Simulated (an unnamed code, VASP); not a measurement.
**Mg2Ge2N in VASP and in the unnamed code**

Contents of INCAR:

```
PREC     = Accurate       # precision mode
ENCUT    = 600            # plane-wave cutoff, eV
EDIFF    = 1E-7           # SCF threshold, eV
ISMEAR   = 0              # smearing method
SIGMA    = 0.1            # smearing width, eV
LREAL    = False          # projectors in reciprocal space
LASPH    = True           # aspherical terms in the spheres
NELM     = 80             # most SCF steps
ALGO     = Normal         # electronic algorithm
ISIF     = 3              # what is computed and relaxed
LWAVE    = False          # write WAVECAR
LCHARG   = False          # write CHGCAR
GGA      = PE             # functional
IBRION   = 2              # ionic algorithm
NSW      = 100            # ionic steps
EDIFFG   = -0.01          # ionic threshold
```

File KPOINTS:

```
Automatic mesh
0
Gamma
  10 10 6
```

Contents of POSCAR:

```
Mg2Ge2N
1.0
    4.0439494819      0.0000000000      0.0000000000
    0.0000000000      4.0439494819      0.0000000000
    0.0000000000      0.0000000000      6.6743458496
Mg Ge N
2 2 1
Direct
    0.5000000000      0.0000000000      0.5583000242
    0.0000000000      0.5000000000      0.5583000242
    0.0000000000      0.0000000000      0.2291877816
    0.0000000000      0.0000000000      0.8842105958
    0.5000000000      0.5000000000      0.5492079242
```

Input for the unnamed code:

```yaml
crystal:
  lattice:
    - [4.0439494819, 0.0, 0.0]
    - [0.0, 4.0439494819, 0.0]
    - [0.0, 0.0, 6.6743458496]
  atoms:
    - { symbol: Mg, position: [0.5, 0.0, 0.5583000242] }
    - { symbol: Mg, position: [0.0, 0.5, 0.5583000242] }
    - { symbol: Ge, position: [0.0, 0.0, 0.2291877816] }
    - { symbol: Ge, position: [0.0, 0.0, 0.8842105958] }
    - { symbol: "N", position: [0.5, 0.5, 0.5492079242] }
basis:
  ecutwfc: 420
kpoints:
  mp_grid: { grid: [10, 10, 6] }
hamiltonian:
  xc: pbe
scf:
  occupations: { method: gaussian, width: 0.1 }
output:
  forces: true
  stress: true
  eigenvalues: true
relax:
  adjacent_minimum: "off"
  f_tol: 0.01
  max_steps: 80
  cell: { stress_tol: 0.05 }
```

Alike in both runs: task relaxation of cell and atoms; functional PBE; k mesh 10 × 10 × 6; occupations gaussian, width 0.1 eV; no spin polarisation.

|  | VASP | unnamed code |
| --- | --- | --- |
| version | VASP 6.6.1 | unnamed code |
| potentials or method | VASP PAW PBE potentials, release 64 (Mg, Ge_d, N) | scalar-relativistic, plane waves, PAW |
| plane-wave cutoff (eV) | 600 | 420 |
| valence electrons in the cell | 37 | 53 |

|  | VASP | unnamed code | unnamed code less VASP |
| --- | --- | --- | --- |
| gap on the k mesh at the Fermi level, each at its own relaxed structure (eV) | none | none | - |
| relaxed volume (Å³/atom) | 22.02 | 22.07 | +0.056 |
| relaxed length of the cell vector where the two differ most in proportion (Å) | 6.662 | 6.676 | +0.0137 |

A gap of «none» marks a metal or a gap that the smearing closes. VASP's potentials hold 37 valence electrons a cell and the unnamed code's 53, so a difference there can come from the potentials and not from the codes.

Cost of the runs:

- unnamed code: 149 s of wall time on 1 thread of an Intel Xeon at 2.7 GHz, started by `dft run input.yaml --threads 1 --pin off --max-ram 2560MiB --backend cpu --events-out ev --progress --plain --runs-dir out`.

Each run was timed once on a shared host, so it is rough. The unnamed code's time covers its whole relaxation, of 5 steps. The unnamed code was a development build.
